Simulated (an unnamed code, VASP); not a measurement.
One calculation of Mg16CO, two programs

The input INCAR:

```
PREC = Accurate ; ENCUT = 520
EDIFF = 1E-6 ; ISMEAR = 0
SIGMA = 0.1 ; LREAL = Auto
LASPH = T ; NELM = 60
ALGO = Fast ; ISIF = 2
LWAVE = F ; LCHARG = T
LDIPOL = T ; IDIPOL = 3
DIPOL = 0.5 0.5 0.329 ; GGA = PE
IVDW = 12 ; LELF = T
LVHAR = T ; LVACPOTAV = T
NBANDS = 36
```

Contents of KPOINTS:

```
Automatic mesh
0
Gamma
  6 6 1
```

POSCAR

```
Mg16CO
1.0
    6.3015062463      0.0000000000      0.0000000000
   -3.1507531232      5.4572644914      0.0000000000
    0.0000000000      0.0000000000     26.3584034914
Mg O C
16 1 1
Direct
    0.3333333333      0.1666666667      0.1517542594
    0.3333333333      0.6666666667      0.1517542594
    0.8333333333      0.1666666667      0.1517542594
    0.8333333333      0.6666666667      0.1517542594
    0.1666666667      0.3333333333      0.2475244132
    0.1666666667      0.8333333333      0.2475244132
    0.6666666667      0.3333333333      0.2475244132
    0.6666666667      0.8333333333      0.2475244132
    0.3333333333      0.1666666667      0.3421844648
    0.3333333333      0.6666666667      0.3421844648
    0.8333333333      0.1666666667      0.3421844648
    0.8333333333      0.6666666667      0.3421844648
    0.1666666667      0.3333333333      0.4404061686
    0.1666666667      0.8333333333      0.4404061686
    0.6666666667      0.3333333333      0.4404061686
    0.6666666667      0.8333333333      0.4404061686
    0.2500000000      0.5000000000      0.5769850020
    0.2500000000      0.5000000000      0.6206143516
```

Input for the unnamed code:

```yaml
crystal:
  lattice:
    - [6.3015062463, 0.0, 0.0]
    - [-3.1507531232, 5.4572644914, 0.0]
    - [0.0, 0.0, 26.3584034914]
  atoms:
    - { symbol: Mg, position: [0.3333333333, 0.1666666667, 0.1517542594] }
    - { symbol: Mg, position: [0.3333333333, 0.6666666667, 0.1517542594] }
    - { symbol: Mg, position: [0.8333333333, 0.1666666667, 0.1517542594] }
    - { symbol: Mg, position: [0.8333333333, 0.6666666667, 0.1517542594] }
    - { symbol: Mg, position: [0.1666666667, 0.3333333333, 0.2475244132] }
    - { symbol: Mg, position: [0.1666666667, 0.8333333333, 0.2475244132] }
    - { symbol: Mg, position: [0.6666666667, 0.3333333333, 0.2475244132] }
    - { symbol: Mg, position: [0.6666666667, 0.8333333333, 0.2475244132] }
    - { symbol: Mg, position: [0.3333333333, 0.1666666667, 0.3421844648] }
    - { symbol: Mg, position: [0.3333333333, 0.6666666667, 0.3421844648] }
    - { symbol: Mg, position: [0.8333333333, 0.1666666667, 0.3421844648] }
    - { symbol: Mg, position: [0.8333333333, 0.6666666667, 0.3421844648] }
    - { symbol: Mg, position: [0.1666666667, 0.3333333333, 0.4404061686] }
    - { symbol: Mg, position: [0.1666666667, 0.8333333333, 0.4404061686] }
    - { symbol: Mg, position: [0.6666666667, 0.3333333333, 0.4404061686] }
    - { symbol: Mg, position: [0.6666666667, 0.8333333333, 0.4404061686] }
    - { symbol: O, position: [0.25, 0.5, 0.576985002] }
    - { symbol: C, position: [0.25, 0.5, 0.6206143516] }
basis:
  ecutwfc: 420
kpoints:
  mp_grid: { grid: [6, 6, 1] }
hamiltonian:
  xc: pbe
  dispersion: d3bj
scf:
  occupations: { method: gaussian, width: 0.1 }
output:
  forces: true
  eigenvalues: true
efield:
  axis: 3
  dipole_correction: true
  ramp_width: 0.04
```

Alike in both runs: task single point; functional PBE; dispersion D3(BJ); k mesh 6 × 6 × 1; occupations gaussian, width 0.1 eV; no spin polarisation.

|  | VASP | unnamed code |
| --- | --- | --- |
| version | VASP 6.6.1 | unnamed code |
| potentials or method | VASP PAW PBE potentials, release 64 (Mg, O, C) | scalar-relativistic, plane waves, PAW |
| plane-wave cutoff (eV) | 520 | 420 |
| valence electrons in the cell | 42 | 170 |

|  | VASP | unnamed code | unnamed code less VASP |
| --- | --- | --- | --- |
| gap on the k mesh at the Fermi level (eV) | none | none | - |
| rms of the force components (eV/Å) | 0.146 | 0.302 | +0.1564 |
| work function, face that differs most (eV) | 3.92 | 3.94 | +0.016 |

Atom by atom the forces differ by 0.161 eV/Å (rms over components). A gap of «none» marks a metal or a gap that the smearing closes. One of these differences is far larger than is usual between the two programs; its cause wasn't traced. VASP's potentials hold 42 valence electrons a cell and the unnamed code's 170, so a difference there can come from the potentials and not from the codes.

Noted on VASP's run: the standard files for N, O and F lose accuracy on very short bonds.

How long it took:

- unnamed code: 34 s of wall time on 4 threads of an Intel Xeon Platinum 8259CL (Skylake/Cascade Lake), started by `dft run input.yaml --threads 4 --pin off --max-ram 12288MiB --backend cpu --events-out ev --progress --plain --runs-dir out`.

Each run was timed once on a host shared with other jobs, which can slow it. A run may also have computed things that aren't shown. The unnamed code was a development build.
